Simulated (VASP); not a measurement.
# Na3Ti (P6_3/mmc) in VASP: notebook

The runs below take Na3Ti through single point, relaxation of cell and atoms, with PBE.

Program: VASP 6.6.1. These are calculated values, not measurements. Logs are shortened: lines on timing, memory, paths and dates and some standing lists are left out, and cuts for length are marked.

## 1. The cell of the first run

The structure is hexagonal, space group P6_3/mmc (No. 194). Conventional cell: a = 6.071 Å, b = 6.071 Å, c = 4.873 Å, α = 90.00°, β = 90.00°, γ = 120.00°. Within 3.9 Å of Na (site symmetry mm2) lie 4 Ti at 3.00 to 3.04 Å and 8 Na at 3.00 to 3.04 Å. Within 3.9 Å of Ti (site symmetry -6m2) lie 12 Na at 3.00 to 3.04 Å.

## 2. Single point, PBE

INCAR

```
SYSTEM = Na3Ti
PREC     = Accurate       ! precision mode
ENCUT    = 520            ! plane-wave cutoff, eV
EDIFF    = 1E-6           ! SCF threshold, eV
ISMEAR   = 0              ! smearing method
SIGMA    = 0.1            ! smearing width, eV
LREAL    = .False.        ! projectors in reciprocal space
LASPH    = .True.         ! aspherical terms in the spheres
NELM     = 80             ! most SCF steps
ALGO     = Normal         ! electronic algorithm
ISIF     = 2              ! what is computed and relaxed
LWAVE    = .False.        ! write WAVECAR
LCHARG   = .True.         ! write CHGCAR
GGA      = PE             ! functional
LELF     = .True.         ! ELF
LVHAR    = .True.       
NBANDS   = 43             ! bands
```

KPOINTS

```
Automatic mesh
0
Gamma
  3 3 4
  0 0 0
```

POSCAR

```
Na3Ti
1.0
    6.0710700252      0.0000000000      0.0000000000
   -3.0355350126      5.2577008700      0.0000000000
    0.0000000000      0.0000000000      4.8729704147
Na Ti
6 2
Direct
    0.8330000000      0.6660000000      0.2500000000
    0.1670000000      0.8330000000      0.7500000000
    0.3340000000      0.1670000000      0.2500000000
    0.1670000000      0.3340000000      0.7500000000
    0.8330000000      0.1670000000      0.2500000000
    0.6660000000      0.8330000000      0.7500000000
    0.3333333333      0.6666666667      0.2500000000
    0.6666666667      0.3333333333      0.7500000000
```

Potentials or basis: VASP PAW PBE potentials, release 64 (Na_pv, Ti_sv).

On the command line:

```
> cat potpaw_PBE.64/Na_pv/POTCAR potpaw_PBE.64/Ti_sv/POTCAR > POTCAR
> mpirun -np 1 vasp_std > vasp.out
```

OUTCAR:

```text
SYSTEM = Na3Ti
   PREC = Accurate
   ENCUT = 520
   EDIFF = 1E-6
   ISMEAR = 0
   LREAL = .False.
   LASPH = .True.
   NELM = 80
   ISIF = 2
   GGA = PE

 ion  position               nearest neighbor table
   1  0.833  0.666  0.250-
   2  0.167  0.833  0.750-
   3  0.334  0.167  0.250-
   4  0.167  0.334  0.750-
   5  0.833  0.167  0.250-
   6  0.666  0.833  0.750-
   7  0.333  0.667  0.250-
   8  0.667  0.333  0.750-

  LATTYP: Found a hexagonal cell.
 ALAT       =     6.0710700252
 C/A-ratio  =     0.8026542923

  Lattice vectors:

 A1 = (   6.0710700252,   0.0000000000,   0.0000000000)
 A2 = (  -3.0355350126,   5.2577008700,   0.0000000000)
 A3 = (   0.0000000000,   0.0000000000,   4.8729704147)

Analysis of symmetry for initial positions (statically):
=====================================================================
 Subroutine PRICEL returns:
 Original cell was already a primitive cell.

 Routine SETGRP: Setting up the symmetry group for a
 hexagonal supercell.

 Subroutine GETGRP returns: Found 24 space group operations
 (whereof 12 operations were pure point group operations)
 out of a pool of 24 trial point group operations.

The static configuration has the point symmetry D_3d.
 The point group associated with its full space group is D_6h.

Analysis of symmetry for dynamics (positions and initial velocities):
=====================================================================
 Subroutine PRICEL returns:
 Original cell was already a primitive cell.

 Routine SETGRP: Setting up the symmetry group for a
 hexagonal supercell.

 Subroutine GETGRP returns: Found 24 space group operations
 (whereof 12 operations were pure point group operations)
 out of a pool of 24 trial point group operations.

The dynamic configuration has the point symmetry D_3d.
 The point group associated with its full space group is D_6h.

 Subroutine INISYM returns: Found 24 space group operations
 (whereof 12 operations are pure point group operations),
 and found     1 'primitive' translations

----------------------------------------------------------------------------------------

                                     Primitive cell

  volume of cell :     155.5446

  direct lattice vectors                    reciprocal lattice vectors
     6.071070025  0.000000000  0.000000000     0.164715610  0.095098602  0.000000000
    -3.035535013  5.257700870  0.000000000     0.000000000  0.190197203  0.000000000
     0.000000000  0.000000000  4.872970415     0.000000000  0.000000000  0.205213641

  length of vectors
     6.071070025  6.071070025  4.872970415     0.190197203  0.190197203  0.205213641

  position of ions in fractional coordinates (direct lattice)
     0.833000000  0.666000000  0.250000000
     0.167000000  0.833000000  0.750000000
     0.334000000  0.167000000  0.250000000
     0.167000000  0.334000000  0.750000000
     0.833000000  0.167000000  0.250000000
     0.666000000  0.833000000  0.750000000
     0.333333333  0.666666667  0.250000000
     0.666666667  0.333333333  0.750000000

  ion indices of the primitive-cell ions
   primitive index   ion index
                 1           1
                 2           2
                 3           3
                 4           4
                 5           5
                 6           6
                 7           7
                 8           8

----------------------------------------------------------------------------------------

 KPOINTS: Automatic mesh

Automatic generation of k-mesh.
 Grid dimensions read from file:
 generate k-points for:    3    3    4

 Generating k-lattice:

  Cartesian coordinates                     Fractional coordinates (reciprocal lattice)
     0.054905203  0.031699534  0.000000000     0.333333333  0.000000000  0.000000000
     0.000000000  0.063399068  0.000000000     0.000000000  0.333333333  0.000000000
     0.000000000  0.000000000  0.051303410     0.000000000  0.000000000  0.250000000

  Length of vectors
     0.063399068  0.063399068  0.051303410

  Shift w.r.t. Gamma in fractional coordinates (k-lattice)
     0.000000000  0.000000000  0.000000000

 Subroutine IBZKPT returns following result:
 ===========================================

 Found      9 irreducible k-points:

 Following reciprocal coordinates:
            Coordinates               Weight
  0.000000  0.000000  0.000000      1.000000
  0.333333 -0.000000  0.000000      6.000000
  0.333333  0.333333  0.000000      2.000000
  0.000000  0.000000  0.250000      2.000000
  0.333333 -0.000000  0.250000     12.000000
  0.333333  0.333333  0.250000      4.000000
  0.000000  0.000000  0.500000      1.000000
  0.333333 -0.000000  0.500000      6.000000
  0.333333  0.333333  0.500000      2.000000
   k-points           NKPTS =      9   k-points in BZ     NKDIM =      9   number of bands    NBANDS=     43
   number of dos      NEDOS =    301   number of ions     NIONS =      8
   total plane-waves  NPLWV =  82944
   dimension x,y,z NGX =    48 NGY =   48 NGZ =   36
   dimension x,y,z NGXF=    96 NGYF=   96 NGZF=   72
   ions per type =               6   2
   NGX,Y,Z   is equivalent  to a cutoff of  13.14, 13.14, 12.28 a.u.
   NGXF,Y,Z  is equivalent  to a cutoff of  26.29, 26.29, 24.56 a.u.
 SYSTEM =  Na3Ti
   PREC   = accura    normal or accurate (medium, high low for compatibility)
   ISTART =      0    job   : 0-new  1-cont  2-samecut
   ICHARG =      2    charge: 1-file 2-atom 10-const
   ISPIN  =      1    spin polarized calculation?
   LNONCOLLINEAR =      F non collinear calculations
   LSORBIT =      F    spin-orbit coupling
   LASPH  =      T    aspherical Exc in radial PAW
   ENCUT  =  520.0 eV  38.22 Ry    6.18 a.u.  11.29 11.29  9.06*2*pi/ulx,y,z
   NELM   =     80;   NELMIN=  2; NELMDL= -5     # of ELM steps
   EDIFF  = 0.1E-05   stopping-criterion for ELM
   LREAL  =      F    real-space projection
   EDIFFG = 0.1E-04   stopping-criterion for IOM
   NSW    =      0    number of steps for IOM
   IBRION =     -1    ionic relax: 0-MD 1-quasi-New 2-CG
   NFREE  =      0    steps in history (QN), initial steepest desc. (CG)
   ISIF   =      2    stress and relaxation
   ISYM   =      2    0-nonsym 1-usesym 2-fastsym
   POTIM  = 0.5000    time-step for ionic-motion
   TEBEG  =    0.0;   TEEND  =   0.0 temperature during run
   PSTRESS=    0.0 pullay stress
   NELECT =      66.0000    total number of electrons
   NUPDOWN=      -1.0000    fix difference up-down
   EMIN   =  10.00;   EMAX   =-10.00  energy-range for DOS
   EFERMI =   0.00;   METHOD = LEGACY
   ISMEAR =     0;   SIGMA  =   0.10  broadening in eV -4-tet -1-fermi 0-gaus
   EFERMI_NEDOS =   21; number of points for ismear=-14 and -15
   IALGO  =     38    algorithm
   IMIX   =      4    mixing-type and parameters
     AMIX     =   0.40;   BMIX     =  1.00
     AMIX_MAG =   1.60;   BMIX_MAG =  1.00
  volume/ion in A,a.u.               =      19.44       131.21
  Fermi-wavevector in a.u.,A,eV,Ry     =   1.230187  2.324717 20.590518  1.513360
  Thomas-Fermi vector in A             =   2.365045
   LORBIT       =      0    0 simple, 1 ext, 2 COOP (PROOUT), +10 PAW based schemes
   GGA     = PE    functional components
   LHFCALC =     F    Hartree Fock is set to
   AEXX    =    0.0000 exact exchange contribution
   IVDW    =     0    specifies the selected vdW correction
   LEPSILON=     F    determine dielectric tensor
   LRPA    =     F    only Hartree local field effects (RPA)
 non-spin polarized calculation
 Gauss-broadening in eV      SIGMA  =   0.10
  energy-cutoff  :      520.00
  volume of cell :      155.54
 maximum number of plane-waves:      4207
 NGX is ok and might be reduce to    48

 number of electron      65.9999925 magnetization

 Free energy of the ion-electron system (eV)
  ---------------------------------------------------
  ext. energy  EPLUGINS =         0.00000000
  ---------------------------------------------------
  free energy    TOTEN  =       -14.89793235 eV

  energy without entropy =      -14.84002543  energy(sigma->0) =      -14.86897889

 E-fermi :   3.6641     XC(G=0):  -9.1308

 val. band max:        3.6514031956   @ k =   0.3333  -0.0000   0.0000
 cond. band min:       3.6782928462   @ k =   0.0000   0.0000   0.2500
 fundamental gap:      0.0268896506
 Fermi energy:         3.6641281460

 k-point     1 :       0.0000    0.0000    0.0000
  band No.  band energies     occupation
      1     -53.5263      2.00000
      2     -53.5258      2.00000
      3     -29.8137      2.00000
      4     -29.8137      2.00000
      5     -29.8087      2.00000
      6     -29.8087      2.00000
[... 35 lines left out ...]
     42       4.9524      0.00000
     43       6.4415      0.00000

 k-point     2 :       0.3333   -0.0000    0.0000
  band No.  band energies     occupation
      1     -53.5262      2.00000
      2     -53.5259      2.00000
      3     -29.8138      2.00000
      4     -29.8123      2.00000
      5     -29.8091      2.00000
      6     -29.8083      2.00000
[... 35 lines left out ...]
     42       6.2990      0.00000
     43       7.6265      0.00000

 k-point     3 :       0.3333    0.3333    0.0000
  band No.  band energies     occupation
      1     -53.5261      2.00000
      2     -53.5261      2.00000
      3     -29.8136      2.00000
      4     -29.8107      2.00000
      5     -29.8107      2.00000
      6     -29.8078      2.00000
[... 35 lines left out ...]
     42       6.7455      0.00000
     43       6.9028      0.00000

 k-point     4 :       0.0000    0.0000    0.2500
  band No.  band energies     occupation
      1     -53.5262      2.00000
      2     -53.5259      2.00000
      3     -29.8131      2.00000
      4     -29.8131      2.00000
      5     -29.8095      2.00000
      6     -29.8095      2.00000
[... 35 lines left out ...]
     42       5.5364      0.00000
     43       6.3145      0.00000

 k-point     5 :       0.3333   -0.0000    0.2500
  band No.  band energies     occupation
      1     -53.5262      2.00000
      2     -53.5259      2.00000
      3     -29.8130      2.00000
      4     -29.8122      2.00000
      5     -29.8100      2.00000
      6     -29.8092      2.00000
[... 35 lines left out ...]
     42       5.9634      0.00000
     43       6.7489      0.00000

 k-point     6 :       0.3333    0.3333    0.2500
  band No.  band energies     occupation
      1     -53.5261      2.00000
      2     -53.5261      2.00000
      3     -29.8128      2.00000
      4     -29.8113      2.00000
      5     -29.8113      2.00000
      6     -29.8087      2.00000
[... 35 lines left out ...]
     42       5.7650      0.00000
     43       6.7933      0.00000

 k-point     7 :       0.0000    0.0000    0.5000
  band No.  band energies     occupation
      1     -53.5260      2.00000
      2     -53.5260      2.00000
      3     -29.8113      2.00000
      4     -29.8113      2.00000
      5     -29.8113      2.00000
      6     -29.8113      2.00000
[... 35 lines left out ...]
     42       5.8155      0.00000
     43       5.8159      0.00000

 k-point     8 :       0.3333   -0.0000    0.5000
  band No.  band energies     occupation
      1     -53.5260      2.00000
      2     -53.5260      2.00000
      3     -29.8115      2.00000
      4     -29.8115      2.00000
      5     -29.8112      2.00000
      6     -29.8112      2.00000
[... 35 lines left out ...]
     42       5.6887      0.00000
     43       5.8714      0.00000

 k-point     9 :       0.3333    0.3333    0.5000
  band No.  band energies     occupation
      1     -53.5260      2.00000
      2     -53.5260      2.00000
      3     -29.8118      2.00000
      4     -29.8118      2.00000
      5     -29.8109      2.00000
      6     -29.8109      2.00000
[... 35 lines left out ...]
     42       5.0567      0.00000
     43       7.5546      0.00000

------------------------ aborting loop because EDIFF is reached ----------------------------------------

  FORCE on cell =-STRESS in cart. coord.  units (eV):
  Direction    XX          YY          ZZ          XY          YZ          ZX
  --------------------------------------------------------------------------------------
  -------------------------------------------------------------------------------------
  Total       12.5108721     12.5108721     13.2390809      0.0000000      0.0000000     -0.0000000
  in kB      128.8674625    128.8674625    136.3683322      0.0000000      0.0000000     -0.0000000
  external PRESSURE =     131.3677524 kB  Pullay stress =       0.0000000 kB

 VOLUME and BASIS-vectors are now :
 -----------------------------------------------------------------------------
  energy-cutoff  :      520.00
  volume of cell :      155.54
      direct lattice vectors                 reciprocal lattice vectors
     6.071070025  0.000000000  0.000000000     0.164715610  0.095098602  0.000000000
    -3.035535013  5.257700870  0.000000000     0.000000000  0.190197203  0.000000000
     0.000000000  0.000000000  4.872970415     0.000000000  0.000000000  0.205213641

 POSITION                                       TOTAL-FORCE (eV/Angst)
 -----------------------------------------------------------------------------------
      3.03554      3.50163      1.21824         0.000000      0.042798      0.000000
     -1.51473      4.37966      3.65473        -0.037064      0.021399     -0.000000
      1.52080      0.87804      1.21824        -0.037064     -0.021399     -0.000000
      0.00000      1.75607      3.65473         0.000000     -0.042798     -0.000000
      4.55027      0.87804      1.21824         0.037064     -0.021399      0.000000
      1.51473      4.37966      3.65473         0.037064      0.021399      0.000000
     -0.00000      3.50513      1.21824         0.000000      0.000000     -0.000000
      3.03554      1.75257      3.65473         0.000000      0.000000      0.000000
 -----------------------------------------------------------------------------------
    total drift:                               -0.000000      0.000000     -0.000000

  FREE ENERGIE OF THE ION-ELECTRON SYSTEM (eV)
  ---------------------------------------------------
  free  energy   TOTEN  =       -14.8979323516 eV

  energy  without entropy=      -14.8400254300  energy(sigma->0) =      -14.86897889
```

Wall time 74 s (1 thread of Intel Xeon 8259CL, shared host); peak memory 0.28 GiB.

Results:

* Free energy: -14.8979 eV
* Pressure: 13.1 GPa
* Largest force: 0.043 eV/Å
* Band gap on the k mesh: zero (bands 33 and 34 overlap by 0.68 eV)

Forces in eV/Å, atoms in the order of the input:
```
Na   0.000  0.043  0.000
Na  -0.037  0.021  0.000
Na  -0.037 -0.021  0.000
Na   0.000 -0.043  0.000
Na   0.037 -0.021  0.000
Na   0.037  0.021  0.000
Ti   0.000  0.000  0.000
Ti   0.000  0.000  0.000
```

Stress tensor (GPa, compression positive):
```
12.89  0.00  0.00
 0.00 12.89  0.00
 0.00  0.00 13.64
```

Levels at points of the mesh, in eV from the Fermi level:
| k point | band 30 | band 31 | band 32 | band 33 | band 34 | band 35 | band 36 | band 37 |
| --- | --- | --- | --- | --- | --- | --- | --- | --- |
| (0.00, 0.00, 0.00) | -0.48 | -0.26 | -0.26 | -0.06 | 0.05 | 0.05 | 0.69 | 0.75 |
| (0.00, 0.00, 0.50) | -0.51 | -0.51 | -0.51 | 0.59 | 0.59 | 0.59 | 0.59 | 0.60 |

Caveat: the k points lie up to 0.40 Å⁻¹ apart, too coarse for converged energies and pressures of a metal.

## 3. Relaxation of cell and atoms, PBE

INCAR

```
  PREC = Accurate
  ENCUT = 600
  EDIFF = 1E-6
  ISMEAR = 0
  SIGMA = 0.1
  LREAL = False
  LASPH = True
  NELM = 80
  ALGO = Normal
  ISIF = 3
  LWAVE = False
  LCHARG = False
  GGA = PE
  IBRION = 2
  NSW = 90
  EDIFFG = -0.04
```

KPOINTS

```
regular mesh
0
Gamma
  3 3 4
```

POSCAR is that of step 2.

Potentials or basis: VASP PAW PBE potentials, release 64 (Na_pv, Ti_sv).

On the command line:

```
> cat potpaw_PBE.64/Na_pv/POTCAR potpaw_PBE.64/Ti_sv/POTCAR > POTCAR
> mpirun -np 1 vasp_std > vasp.out
```

Run time: 16 min. Hardware: 1 thread of Intel Xeon 8259CL, shared host; peak memory 0.34 GiB.

It converged, with:

```yaml
Free_energy: -17.0941 eV
Relaxed_volume: 28.57 Å³/atom
Relaxed_cell: a = 6.872 Å, b = 6.872 Å, c = 5.589 Å, α = 90.00°, β = 90.00°, γ = 120.00°
Space_group_after_relaxing_to_0.1_Å: P6_3/mmc (No. 194)
Energy_gained_by_relaxing: 274.5 meV/atom
Ionic_steps: 9
Pressure_after_relaxing: 0.0 GPa
Band_gap_on_the_k_mesh: zero (bands 33 and 34 overlap by 0.44 eV)
```

Forces on the atoms (eV/Å):
```
Na   0.000 -0.002  0.000
Na   0.002 -0.001  0.000
Na   0.002  0.001  0.000
Na   0.000  0.002  0.000
Na  -0.002  0.001  0.000
Na  -0.002 -0.001  0.000
Ti   0.000  0.000  0.000
Ti   0.000  0.000  0.000
```

Stress tensor (GPa, compression positive):
```
 0.02  0.00  0.00
 0.00  0.02  0.00
 0.00  0.00 -0.09
```

The path:
| step | energy change (eV) | largest force (eV/Å) | pressure (GPa) | volume (Å³) |
| --- | --- | --- | --- | --- |
| 1 | 0.0000 | 0.0425 | 13.12 | 155.54 |
| 2 | -1.8430 | 0.1105 | 3.57 | 194.21 |
| 3 | -2.1381 | 0.1528 | 0.84 | 216.37 |
| 4 | -2.1652 | 0.1637 | 0.20 | 224.51 |
| 5 | -2.1666 | 0.1669 | -0.02 | 227.30 |
| 6 | -2.1752 | 0.1412 | -0.02 | 227.50 |
| 7 | -2.1922 | 0.0633 | -0.02 | 228.10 |
| 8 | -2.1863 | 0.0946 | 0.03 | 229.30 |
| 9 | -2.1963 | 0.0025 | -0.02 | 228.56 |

Final structure:
```
Na Ti
1.0
     6.87154    0.00000    0.00000
    -3.43577    5.95093    0.00000
     0.00000    0.00000    5.58947
Na Ti
6 2
Direct
  0.82841 0.65683 0.25000
  0.17159 0.82841 0.75000
  0.34317 0.17159 0.25000
  0.17159 0.34317 0.75000
  0.82841 0.17159 0.25000
  0.65683 0.82841 0.75000
  0.33333 0.66667 0.25000
  0.66667 0.33333 0.75000
```

Levels at points of the mesh, in eV from the Fermi level:
```tsv
k point	band 29	band 30	band 31	band 32	band 33	band 34	band 35	band 36	band 37	band 38
(0.00, 0.00, 0.00)	-0.35	-0.35	-0.19	-0.19	-0.03	0.04	0.06	0.06	0.43	0.43
(0.00, 0.00, 0.50)	-0.31	-0.31	-0.31	-0.31	0.31	0.31	0.36	0.36	0.36	0.36
```

Caveat: the k points lie up to 0.35 Å⁻¹ apart in the final cell; the volume moved by over 15 % at a fixed basis, so the end points are rough.

The gap in the log of VASP goes by the Fermi energy; the results here count the filled bands.